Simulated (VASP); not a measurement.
# Cu (I4/mmm) in VASP: single point with PBEsol

Aim: the single point of Cu with PBEsol.

Everything below comes from runs of VASP 6.6.1. Logs are shortened: lines on timing, memory, paths and dates and some standing lists are left out, and cuts for length are marked.

### 1 The cell of the first run

The structure is tetragonal, space group I4/mmm (No. 139). Conventional cell: a = 2.904 Å, b = 2.904 Å, c = 2.696 Å, α = 90.00°, β = 90.00°, γ = 90.00°. Cu (site symmetry 4/mmm) has 14 Cu at 2.46 to 2.90 Å within 3.2 Å.

### 2 Single point, PBEsol

Contents of INCAR:

```
PREC     = Accurate       # precision mode
ENCUT    = 600            # plane-wave cutoff, eV
EDIFF    = 1E-6           # SCF threshold, eV
ISMEAR   = -1             # smearing method
SIGMA    = 0.15           # smearing width, eV
LREAL    = F              # projectors in reciprocal space
LASPH    = T              # aspherical terms in the spheres
NELM     = 120            # most SCF steps
ALGO     = Normal         # electronic algorithm
ISIF     = 2              # what is computed and relaxed
LWAVE    = F              # write WAVECAR
LCHARG   = F              # write CHGCAR
GGA      = PS             # functional
NBANDS   = 12             # bands
GGA_COMPAT= F
```

Contents of KPOINTS:

```
regular mesh
0
Gamma
  14 14 14
```

Contents of POSCAR:

```
Cu
1.0
   -1.4520552287      1.4520552287      1.3478298224
    1.4520552287     -1.4520552287      1.3478298224
    1.4520552287      1.4520552287     -1.3478298224
Cu
1
Direct
    0.0000000000      0.0000000000      0.0000000000
```

Potentials or basis: VASP PAW PBE potentials, release 64 (Cu).

Command:

```sh
cat potpaw_PBE.64/Cu/POTCAR > POTCAR
mpirun -np 1 vasp_std > vasp.out
```

OUTCAR:

```text
PREC = Accurate
   ENCUT = 600
   EDIFF = 1E-6
   ISMEAR = -1
   LREAL = F
   LASPH = T
   NELM = 120
   ISIF = 2
   GGA = PS

 ion  position               nearest neighbor table
   1  0.000  0.000  0.000-

  LATTYP: Found a body centered tetragonal cell.
 ALAT       =     2.9041104574
 C/A-ratio  =     0.9282221473

  Lattice vectors:

 A1 = (  -1.4520552287,   1.4520552287,   1.3478298224)
 A2 = (   1.4520552287,  -1.4520552287,   1.3478298224)
 A3 = (   1.4520552287,   1.4520552287,  -1.3478298224)

Analysis of symmetry for initial positions (statically):
=====================================================================
 Subroutine PRICEL returns:
 Original cell was already a primitive cell.

 Routine SETGRP: Setting up the symmetry group for a
 body centered tetragonal supercell.

 Subroutine GETGRP returns: Found 16 space group operations
 (whereof 16 operations were pure point group operations)
 out of a pool of 16 trial point group operations.

The static configuration has the point symmetry D_4h.

Analysis of symmetry for dynamics (positions and initial velocities):
=====================================================================
 Subroutine PRICEL returns:
 Original cell was already a primitive cell.

 Routine SETGRP: Setting up the symmetry group for a
 body centered tetragonal supercell.

 Subroutine GETGRP returns: Found 16 space group operations
 (whereof 16 operations were pure point group operations)
 out of a pool of 16 trial point group operations.

The dynamic configuration has the point symmetry D_4h.

 Subroutine INISYM returns: Found 16 space group operations
 (whereof 16 operations are pure point group operations),
 and found     1 'primitive' translations

----------------------------------------------------------------------------------------

                                     Primitive cell

  volume of cell :      11.3674

  direct lattice vectors                    reciprocal lattice vectors
    -1.452055229  1.452055229  1.347829822     0.000000000  0.344339520  0.370966714
     1.452055229 -1.452055229  1.347829822     0.344339520  0.000000000  0.370966714
     1.452055229  1.452055229 -1.347829822     0.344339520  0.344339520  0.000000000

  length of vectors
     2.456333447  2.456333447  2.456333447     0.506148207  0.506148207  0.486969619

  position of ions in fractional coordinates (direct lattice)
     0.000000000  0.000000000  0.000000000
[... 81 lines left out ...]
   NFREE  =      0    steps in history (QN), initial steepest desc. (CG)
   ISIF   =      2    stress and relaxation
   ISYM   =      2    0-nonsym 1-usesym 2-fastsym
   POTIM  = 0.5000    time-step for ionic-motion
   TEBEG  =    0.0;   TEEND  =   0.0 temperature during run
   PSTRESS=    0.0 pullay stress
   NELECT =      11.0000    total number of electrons
   NUPDOWN=      -1.0000    fix difference up-down
   EMIN   =  10.00;   EMAX   =-10.00  energy-range for DOS
   EFERMI =   0.00;   METHOD = LEGACY
   ISMEAR =    -1;   SIGMA  =   0.15  broadening in eV -4-tet -1-fermi 0-gaus
   EFERMI_NEDOS =   21; number of points for ismear=-14 and -15
   IALGO  =     38    algorithm
   IMIX   =      4    mixing-type and parameters
     AMIX     =   0.40;   BMIX     =  1.00
     AMIX_MAG =   1.60;   BMIX_MAG =  1.00
  volume/ion in A,a.u.               =      11.37        76.71
  Fermi-wavevector in a.u.,A,eV,Ry     =   1.619268  3.059972 35.674849  2.622027
  Thomas-Fermi vector in A             =   2.713396
   LORBIT       =      0    0 simple, 1 ext, 2 COOP (PROOUT), +10 PAW based schemes
   GGA     = PS    functional components
   LHFCALC =     F    Hartree Fock is set to
   AEXX    =    0.0000 exact exchange contribution
   IVDW    =     0    specifies the selected vdW correction
   LEPSILON=     F    determine dielectric tensor
   LRPA    =     F    only Hartree local field effects (RPA)
 non-spin polarized calculation
  energy-cutoff  :      600.00
  volume of cell :       11.37
 maximum number of plane-waves:       394
   NGX =  9   NGY =  9   NGZ =  9

 number of electron      11.0000010 magnetization

 Free energy of the ion-electron system (eV)
  ---------------------------------------------------
  ext. energy  EPLUGINS =         0.00000000
  ---------------------------------------------------
  free energy    TOTEN  =        -4.27961429 eV

  energy without entropy =       -4.25332473  energy(sigma->0) =       -4.26646951

 E-fermi :   7.8924     XC(G=0): -13.1339

 val. band max:        7.8908003019   @ k =  -0.2857  -0.2857   0.2857
 cond. band min:       7.9001354171   @ k =   0.2143   0.1429   0.1429
 fundamental gap:      0.0093351152
 Fermi energy:         7.8924055801

 k-point     1 :       0.0000    0.0000    0.0000
  band No.  band energies     occupation
      1      -1.7971      2.00000
      2       4.4530      2.00000
      3       4.7711      2.00000
      4       4.7711      2.00000
      5       5.5293      2.00000
      6       5.8719      2.00000
      7      32.4336      0.00000
      8      32.4336      0.00000
      9      34.5511      0.00000
     10      36.6428      0.00000
     11      36.6742      0.00000
     12      36.9670      0.00000
[... 331 lines left out ...]
 k-point    24 :       0.2857    0.1429    0.0000
  band No.  band energies     occupation
      1       2.5812      2.00000
      2       3.9743      2.00000
      3       4.5862      2.00000
      4       5.5880      2.00000
      5       6.0551      1.99999
      6       6.9342      1.99664
      7      17.1684      0.00000
      8      21.6615      0.00000
      9      25.6230      0.00000
     10      31.7666      0.00000
     11      35.8769      0.00000
     12      37.5857      0.00000

 [... further k-points ...]

------------------------ aborting loop because EDIFF is reached ----------------------------------------

  FORCE on cell =-STRESS in cart. coord.  units (eV):
  Direction    XX          YY          ZZ          XY          YZ          ZX
  --------------------------------------------------------------------------------------
  -------------------------------------------------------------------------------------
  Total        0.0603852      0.0603852      0.0622335      0.0000000     -0.0000000      0.0000000
  in kB        8.5109883      8.5109883      8.7714895      0.0000000     -0.0000000      0.0000000
  external PRESSURE =       8.5978220 kB  Pullay stress =       0.0000000 kB

 VOLUME and BASIS-vectors are now :
 -----------------------------------------------------------------------------
  energy-cutoff  :      600.00
  volume of cell :       11.37
      direct lattice vectors                 reciprocal lattice vectors
    -1.452055229  1.452055229  1.347829822     0.000000000  0.344339520  0.370966714
     1.452055229 -1.452055229  1.347829822     0.344339520  0.000000000  0.370966714
     1.452055229  1.452055229 -1.347829822     0.344339520  0.344339520  0.000000000

 POSITION                                       TOTAL-FORCE (eV/Angst)
 -----------------------------------------------------------------------------------
      0.00000      0.00000      0.00000        -0.000000     -0.000000      0.000000
 -----------------------------------------------------------------------------------
    total drift:                                0.000000     -0.000000      0.000000

  FREE ENERGIE OF THE ION-ELECTRON SYSTEM (eV)
  ---------------------------------------------------
  free  energy   TOTEN  =        -4.2796142876 eV

  energy  without entropy=       -4.2533247334  energy(sigma->0) =       -4.26646951
```

OSZICAR:

```text
N       E                     dE             d eps       ncg     rms          rms(c)
DAV:   1     0.457705497347E+02    0.45771E+02   -0.58402E+03  6420   0.172E+03
DAV:   2    -0.381296705441E+01   -0.49584E+02   -0.46052E+02  6060   0.222E+02
DAV:   3    -0.536709822328E+01   -0.15541E+01   -0.15408E+01  6728   0.437E+01
DAV:   4    -0.537612676094E+01   -0.90285E-02   -0.90272E-02  6644   0.300E+00
DAV:   5    -0.537620442957E+01   -0.77669E-04   -0.77669E-04  6804   0.281E-01    0.835E+00
DAV:   6    -0.469854890377E+01    0.67766E+00   -0.16285E+01  6780   0.790E+01    0.410E+00
DAV:   7    -0.429542152581E+01    0.40313E+00   -0.25007E+00  6872   0.307E+01    0.646E-01
DAV:   8    -0.428077273881E+01    0.14649E-01   -0.63125E-03  7424   0.869E-01    0.249E-01
DAV:   9    -0.427960605545E+01    0.11667E-02   -0.59720E-03  7528   0.132E+00    0.233E-02
DAV:  10    -0.427961374071E+01   -0.76853E-05   -0.32190E-05  8440   0.961E-02    0.625E-03
DAV:  11    -0.427961428756E+01   -0.54685E-06   -0.62377E-07  4448   0.169E-02
   1 F= -.42796143E+01 E0= -.42664695E+01  d E =-.262896E-01
```

Wall time 29 s (1 thread of Intel Xeon 8481C, shared host); peak memory 0.15 GiB.

What came out:

```
Free energy            : -4.2796 eV
Pressure               : 0.9 GPa
Band gap on the k mesh : zero (an odd number of electrons rules out a gap without spin polarisation)
```

Caveat: the PAW data sets were made with another functional, which shifts forces and pressure a little.
